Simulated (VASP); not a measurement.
# MgSe (I4mm) in VASP: further runs

The runs below take MgSe through single point, with PBE.

Program: VASP 6.6.1. These are calculated values, not measurements. Logs are shortened: lines on timing, memory, paths and dates and some standing lists are left out, and cuts for length are marked.

### 1 The cell of the first run

It takes space group I4mm (No. 107, tetragonal). Conventional cell: a = 3.854 Å, b = 3.854 Å, c = 5.451 Å, α = 90.00°, β = 90.00°, γ = 90.00°. Within 3.5 Å of Mg (site symmetry 4mm) lie 6 Se at 2.68 to 2.78 Å. Within 3.5 Å of Se (site symmetry 4mm) lie 6 Mg at 2.68 to 2.78 Å.

### 2 Single point, PBE

The input, INCAR:

```
SYSTEM = MgSe
ALGO = Normal ; EDIFF = 1E-6
ENCUT = 600 ; GGA = PE
GGA_COMPAT = .False. ; ISIF = 2
ISMEAR = 0 ; LASPH = .True.
LCHARG = .False. ; LREAL = .False.
LWAVE = .False. ; NBANDS = 11
NELM = 120 ; PREC = Accurate
SIGMA = 0.01
```

The input, KPOINTS:

```
k-points
0
Gamma
  6 6 6
  0 0 0
```

The input, POSCAR:

```
MgSe
1.0
    0.0000000000      2.7255000000      2.7255000000
    2.7255000000      0.0000000000      2.7255000000
    2.7255000000      2.7255000000      0.0000000000
Mg Se
1 1
Direct
    0.0000000000      0.0000000000      0.0000000000
    0.5091726289      0.4908273711      0.4908273711
```

Potentials or basis: VASP PAW PBE potentials, release 64 (Mg, Se).

Command:

```sh
> cat potpaw_PBE.64/Mg/POTCAR potpaw_PBE.64/Se/POTCAR > POTCAR
> mpirun -np 1 vasp_std > vasp.out
```

OUTCAR:

```text
SYSTEM = MgSe
   EDIFF = 1E-6
   ENCUT = 600
   GGA = PE
   ISIF = 2
   ISMEAR = 0
   LASPH = .True.
   LREAL = .False.
   NELM = 120
   PREC = Accurate

 ion  position               nearest neighbor table
   1  0.000  0.000  0.000-   2 2.68   2 2.73   2 2.73   2 2.73   2 2.73   2 2.78
   2  0.509  0.491  0.491-   1 2.68   1 2.73   1 2.73   1 2.73   1 2.73   1 2.78

  LATTYP: Found a face centered cubic cell.
 ALAT       =     5.4510000000

  Lattice vectors:

 A1 = (   0.0000000000,   2.7255000000,   2.7255000000)
 A2 = (   2.7255000000,   0.0000000000,   2.7255000000)
 A3 = (   2.7255000000,   2.7255000000,   0.0000000000)

Analysis of symmetry for initial positions (statically):
=====================================================================
 Subroutine PRICEL returns:
 Original cell was already a primitive cell.

 Routine SETGRP: Setting up the symmetry group for a
 face centered cubic supercell.

 Subroutine GETGRP returns: Found  8 space group operations
 (whereof  8 operations were pure point group operations)
 out of a pool of 48 trial point group operations.

The static configuration has the point symmetry C_4v.

Analysis of symmetry for dynamics (positions and initial velocities):
=====================================================================
 Subroutine PRICEL returns:
 Original cell was already a primitive cell.

 Routine SETGRP: Setting up the symmetry group for a
 face centered cubic supercell.

 Subroutine GETGRP returns: Found  8 space group operations
 (whereof  8 operations were pure point group operations)
 out of a pool of 48 trial point group operations.

The dynamic configuration has the point symmetry C_4v.

 Subroutine INISYM returns: Found  8 space group operations
 (whereof  8 operations are pure point group operations),
 and found     1 'primitive' translations

----------------------------------------------------------------------------------------

                                     Primitive cell

  volume of cell :      40.4919

  direct lattice vectors                    reciprocal lattice vectors
     0.000000000  2.725500000  2.725500000    -0.183452578  0.183452578  0.183452578
     2.725500000  0.000000000  2.725500000     0.183452578 -0.183452578  0.183452578
     2.725500000  2.725500000  0.000000000     0.183452578  0.183452578 -0.183452578

  length of vectors
     3.854439064  3.854439064  3.854439064     0.317749185  0.317749185  0.317749185

  position of ions in fractional coordinates (direct lattice)
     0.000000000  0.000000000  0.000000000
     0.509172629  0.490827371  0.490827371

  ion indices of the primitive-cell ions
   primitive index   ion index
                 1           1
                 2           2

----------------------------------------------------------------------------------------

 KPOINTS: k-points

Automatic generation of k-mesh.
 Grid dimensions read from file:
 generate k-points for:    6    6    6

 Generating k-lattice:

  Cartesian coordinates                     Fractional coordinates (reciprocal lattice)
    -0.030575430  0.030575430  0.030575430     0.166666667  0.000000000  0.000000000
     0.030575430 -0.030575430  0.030575430     0.000000000  0.166666667  0.000000000
     0.030575430  0.030575430 -0.030575430     0.000000000  0.000000000  0.166666667

  Length of vectors
     0.052958198  0.052958198  0.052958198

  Shift w.r.t. Gamma in fractional coordinates (k-lattice)
     0.000000000  0.000000000  0.000000000

 Subroutine IBZKPT returns following result:
 ===========================================

 Found     30 irreducible k-points:

 Following reciprocal coordinates:
            Coordinates               Weight
  0.000000  0.000000  0.000000      1.000000
  0.166667  0.000000  0.000000      8.000000
  0.333333  0.000000  0.000000      8.000000
  0.500000  0.000000  0.000000      4.000000
  0.166667  0.166667  0.000000      4.000000
  0.000000  0.166667  0.166667      2.000000
[... 16 lines left out ...]
  0.500000  0.333333  0.166667      8.000000
  0.166667  0.500000  0.333333      8.000000
 [... further k-points ...]
   k-points           NKPTS =     30   k-points in BZ     NKDIM =     30   number of bands    NBANDS=     11
   number of dos      NEDOS =    301   number of ions     NIONS =      2
   total plane-waves  NPLWV =  32768
   dimension x,y,z NGX =    32 NGY =   32 NGZ =   32
   dimension x,y,z NGXF=    64 NGYF=   64 NGZF=   64
   ions per type =               1   1
   NGX,Y,Z   is equivalent  to a cutoff of  13.80, 13.80, 13.80 a.u.
   NGXF,Y,Z  is equivalent  to a cutoff of  27.60, 27.60, 27.60 a.u.
 SYSTEM =  MgSe
   PREC   = accura    normal or accurate (medium, high low for compatibility)
   ISTART =      0    job   : 0-new  1-cont  2-samecut
   ICHARG =      2    charge: 1-file 2-atom 10-const
   ISPIN  =      1    spin polarized calculation?
   LNONCOLLINEAR =      F non collinear calculations
   LSORBIT =      F    spin-orbit coupling
   LASPH  =      T    aspherical Exc in radial PAW
   ENCUT  =  600.0 eV  44.10 Ry    6.64 a.u.   7.70  7.70  7.70*2*pi/ulx,y,z
   NELM   =    120;   NELMIN=  2; NELMDL= -5     # of ELM steps
   EDIFF  = 0.1E-05   stopping-criterion for ELM
   LREAL  =      F    real-space projection
   EDIFFG = 0.1E-04   stopping-criterion for IOM
   NSW    =      0    number of steps for IOM
   IBRION =     -1    ionic relax: 0-MD 1-quasi-New 2-CG
   NFREE  =      0    steps in history (QN), initial steepest desc. (CG)
   ISIF   =      2    stress and relaxation
   ISYM   =      2    0-nonsym 1-usesym 2-fastsym
   POTIM  = 0.5000    time-step for ionic-motion
   TEBEG  =    0.0;   TEEND  =   0.0 temperature during run
   PSTRESS=    0.0 pullay stress
   NELECT =       8.0000    total number of electrons
   NUPDOWN=      -1.0000    fix difference up-down
   EMIN   =  10.00;   EMAX   =-10.00  energy-range for DOS
   EFERMI =   0.00;   METHOD = LEGACY
   ISMEAR =     0;   SIGMA  =   0.01  broadening in eV -4-tet -1-fermi 0-gaus
   EFERMI_NEDOS =   21; number of points for ismear=-14 and -15
   IALGO  =     38    algorithm
   IMIX   =      4    mixing-type and parameters
     AMIX     =   0.40;   BMIX     =  1.00
     AMIX_MAG =   1.60;   BMIX_MAG =  1.00
  volume/ion in A,a.u.               =      20.25       136.63
  Fermi-wavevector in a.u.,A,eV,Ry     =   0.953488  1.801831 12.369596  0.909140
  Thomas-Fermi vector in A             =   2.082148
   LORBIT       =      0    0 simple, 1 ext, 2 COOP (PROOUT), +10 PAW based schemes
   GGA     = PE    functional components
   LHFCALC =     F    Hartree Fock is set to
   AEXX    =    0.0000 exact exchange contribution
   IVDW    =     0    specifies the selected vdW correction
   LEPSILON=     F    determine dielectric tensor
   LRPA    =     F    only Hartree local field effects (RPA)
 non-spin polarized calculation
 Gauss-broadening in eV      SIGMA  =   0.01
  energy-cutoff  :      600.00
  volume of cell :       40.49
 maximum number of plane-waves:      1363
   NGX = 15   NGY = 15   NGZ = 15

 number of electron       8.0000000 magnetization

 Free energy of the ion-electron system (eV)
  ---------------------------------------------------
  ext. energy  EPLUGINS =         0.00000000
  ---------------------------------------------------
  free energy    TOTEN  =        -7.47551108 eV

  energy without entropy =       -7.47551108  energy(sigma->0) =       -7.47551108

 E-fermi :   3.2828     XC(G=0):  -9.4879

 val. band max:        3.2318081657   @ k =   0.0000   0.0000   0.0000
 cond. band min:       5.0313909960   @ k =   0.5000   0.5000   0.0000
 fundamental gap:      1.7995828303
 Fermi energy:         3.2828447302

 k-point     1 :       0.0000    0.0000    0.0000
  band No.  band energies     occupation
      1      -9.7129      2.00000
      2       3.2276      2.00000
      3       3.2318      2.00000
      4       3.2318      2.00000
      5       5.8274      0.00000
      6      10.6389      0.00000
      7      10.6389      0.00000
      8      10.6433      0.00000
      9      13.2005      0.00000
     10      13.2074      0.00000
     11      14.2047      0.00000

 k-point     2 :       0.1667    0.0000    0.0000
  band No.  band energies     occupation
      1      -9.4812      2.00000
      2       1.4010      2.00000
      3       3.0607      2.00000
      4       3.0633      2.00000
      5       7.1251      0.00000
      6      10.3628      0.00000
      7      10.8177      0.00000
      8      10.8223      0.00000
      9      12.1263      0.00000
     10      12.1319      0.00000
     11      13.7400      0.00000

 k-point     3 :       0.3333    0.0000    0.0000
  band No.  band energies     occupation
      1      -8.9316      2.00000
      2      -0.7888      2.00000
      3       2.7723      2.00000
      4       2.7747      2.00000
      5       7.2435      0.00000
      6       9.7773      0.00000
      7       9.7807      0.00000
      8      11.8137      0.00000
      9      13.1725      0.00000
     10      14.0172      0.00000
     11      14.0245      0.00000

 k-point     4 :       0.5000    0.0000    0.0000
  band No.  band energies     occupation
      1      -8.5909      2.00000
      2      -1.7213      2.00000
      3       2.6463      2.00000
      4       2.6487      2.00000
      5       7.0567      0.00000
      6       9.3278      0.00000
      7       9.3312      0.00000
      8      11.8533      0.00000
      9      14.6767      0.00000
     10      17.1017      0.00000
     11      17.1176      0.00000
[... 239 lines left out ...]
 k-point    22 :       0.0000    0.5000    0.5000
  band No.  band energies     occupation
      1      -8.2681      2.00000
      2      -1.0376      2.00000
      3       1.4439      2.00000
      4       1.4439      2.00000
      5       5.0321      0.00000
      6       7.1895      0.00000
      7      14.9767      0.00000
      8      15.4165      0.00000
      9      15.4165      0.00000
     10      15.8606      0.00000
     11      19.1254      0.00000

 k-point    23 :       0.5000    0.3333    0.1667
  band No.  band energies     occupation
      1      -8.5599      2.00000
      2      -0.6140      2.00000
      3       0.9394      2.00000
      4       1.9186      2.00000
      5       7.6336      0.00000
      6       9.4243      0.00000
      7       9.7529      0.00000
      8      12.4392      0.00000
      9      14.0920      0.00000
     10      16.5963      0.00000
     11      17.5181      0.00000

 k-point    24 :       0.1667    0.5000    0.3333
  band No.  band energies     occupation
      1      -8.5598      2.00000
      2      -0.6150      2.00000
      3       0.9412      2.00000
      4       1.9176      2.00000
      5       7.6331      0.00000
      6       9.4287      0.00000
      7       9.7510      0.00000
      8      12.4391      0.00000
      9      14.0902      0.00000
     10      16.5957      0.00000
     11      17.5396      0.00000

 [... further k-points ...]

------------------------ aborting loop because EDIFF is reached ----------------------------------------

  FORCE on cell =-STRESS in cart. coord.  units (eV):
  Direction    XX          YY          ZZ          XY          YZ          ZX
  --------------------------------------------------------------------------------------
  -------------------------------------------------------------------------------------
  Total        0.5483959      0.4851337      0.4851337      0.0000000      0.0000000      0.0000000
  in kB       21.6988273     19.1956791     19.1956791      0.0000000      0.0000000      0.0000000
  external PRESSURE =      20.0300618 kB  Pullay stress =       0.0000000 kB

 VOLUME and BASIS-vectors are now :
 -----------------------------------------------------------------------------
  energy-cutoff  :      600.00
  volume of cell :       40.49
      direct lattice vectors                 reciprocal lattice vectors
     0.000000000  2.725500000  2.725500000    -0.183452578  0.183452578  0.183452578
     2.725500000  0.000000000  2.725500000     0.183452578 -0.183452578  0.183452578
     2.725500000  2.725500000  0.000000000     0.183452578  0.183452578 -0.183452578

 POSITION                                       TOTAL-FORCE (eV/Angst)
 -----------------------------------------------------------------------------------
      0.00000      0.00000      0.00000        -0.125859      0.000000      0.000000
      2.67550      2.72550      2.72550         0.125859      0.000000      0.000000
 -----------------------------------------------------------------------------------
    total drift:                                0.000000      0.000000      0.000000

  FREE ENERGIE OF THE ION-ELECTRON SYSTEM (eV)
  ---------------------------------------------------
  free  energy   TOTEN  =        -7.4755110849 eV

  energy  without entropy=       -7.4755110849  energy(sigma->0) =       -7.47551108
```

Wall time 8.7 s (1 thread of Intel Xeon Platinum 8559C (Emerald Rapids), shared host); peak memory 0.17 GiB.

Results:

```yaml
Free_energy: -7.4755 eV
Pressure: 2.0 GPa
Largest_force: 0.126 eV/Å
Band_gap_on_the_k_mesh: 1.80 eV, indirect (least direct gap 2.60 eV)
```

Forces in eV/Å, atoms in the order of the input:
```
Mg  -0.126  0.000  0.000
Se   0.126  0.000  0.000
```

A k mesh can miss the band edges. As with any semilocal functional, this PBE gap is likely too small.

(Continued in part 2 of 2.)
